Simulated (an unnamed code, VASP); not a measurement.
**Two plane-wave programs on GaN**

POSCAR

```
GaN
1.0
    3.1799996605      0.0000000000      0.0000000000
   -1.5899998303      2.7539604900      0.0000000000
    0.0000000000      0.0000000000      5.1660000000
Ga N
2 2
Direct
    0.2912444582      0.6358554716      0.0000000000
    0.7087555418      0.3641445284      0.5000000000
    0.3673854495      0.6915945458      0.3750000000
    0.6326145505      0.3084054542      0.8750000000
```

The input INCAR.step1:

```
SYSTEM = GaN
PREC = Accurate
ENCUT = 520
ISMEAR = 0
SIGMA = 0.05
LREAL = .False.
LASPH = .True.
NELM = 80
NBANDS = 26
GGA = PE
ALGO = Normal
EDIFF = 1E-4
LWAVE = .True.
LCHARG = .False.
```

INCAR.step2

```
SYSTEM = GaN
PREC = Accurate
ENCUT = 520
EDIFF = 1E-6
ISMEAR = 0
SIGMA = 0.05
LREAL = .False.
LASPH = .True.
NELM = 80
ALGO = Normal
ISIF = 2
LWAVE = .False.
LCHARG = .False.
METAGGA = R2SCAN
LMIXTAU = .True.
NBANDS = 26
ISTART = 1
```

KPOINTS

```
Automatic mesh
0
Gamma
  12 12 6
  0 0 0
```

Input for the unnamed code:

```yaml
crystal:
  lattice:
    - [3.1799996605, 0.0, 0.0]
    - [-1.5899998303, 2.75396049, 0.0]
    - [0.0, 0.0, 5.166]
  atoms:
    - { symbol: Ga, position: [0.2912444582, 0.6358554716, 0.0] }
    - { symbol: Ga, position: [0.7087555418, 0.3641445284, 0.5] }
    - { symbol: "N", position: [0.3673854495, 0.6915945458, 0.375] }
    - { symbol: "N", position: [0.6326145505, 0.3084054542, 0.875] }
basis:
  ecutwfc: 500
kpoints:
  mp_grid: { grid: [12, 12, 6] }
hamiltonian:
  xc: r2scan
scf:
  occupations: { method: gaussian, width: 0.05 }
output:
  forces: true
  stress: true
  eigenvalues: true
```

Change from the starting cell: mode 4 (140.5 1/cm) frozen in, largest displacement +0.120 Å.

Alike in both runs: task single point; functional r2SCAN; k mesh 12 × 12 × 6; occupations gaussian, width 0.05 eV; no spin polarisation.

```csv
,VASP,unnamed code
version,VASP 6.6.1,unnamed code
potentials or method,"VASP PAW PBE potentials, release 64 (Ga_d, N), cutoff 520 eV","scalar-relativistic, plane waves, PAW"
valence electrons in the cell,36,36
```

|  | VASP | unnamed code | unnamed code less VASP |
| --- | --- | --- | --- |
| gap on the k mesh at the Fermi level (eV) | 2.23 | 2.24 | +0.007 |
| least direct gap on the mesh (eV) | 2.23 | 2.24 | +0.007 |
| pressure (GPa) | 1.8 | 0.7 | -1.10 |
| traceless stress, the component that is largest in VASP (GPa) | 1.23 | 1.18 | -0.049 |
| rms of the force components (eV/Å) | 0.266 | 0.268 | +0.0024 |

VASP's potentials were made for PBE, not for r2SCAN. Atom by atom the forces differ by 0.006 eV/Å (rms over components).

How long it took:

- unnamed code: 12 s of wall time on 2 threads of an AMD EPYC 9R45 (Zen 5), started by `dft run input.yaml --threads 2 --pin off --max-ram 5120MiB --backend cpu --events-out ev --progress --plain --runs-dir out`.

Each time is that of a single run on a shared host, so it is rough. A run may also have computed things that aren't shown. The unnamed code was a development build. These times show the scale of the cost.
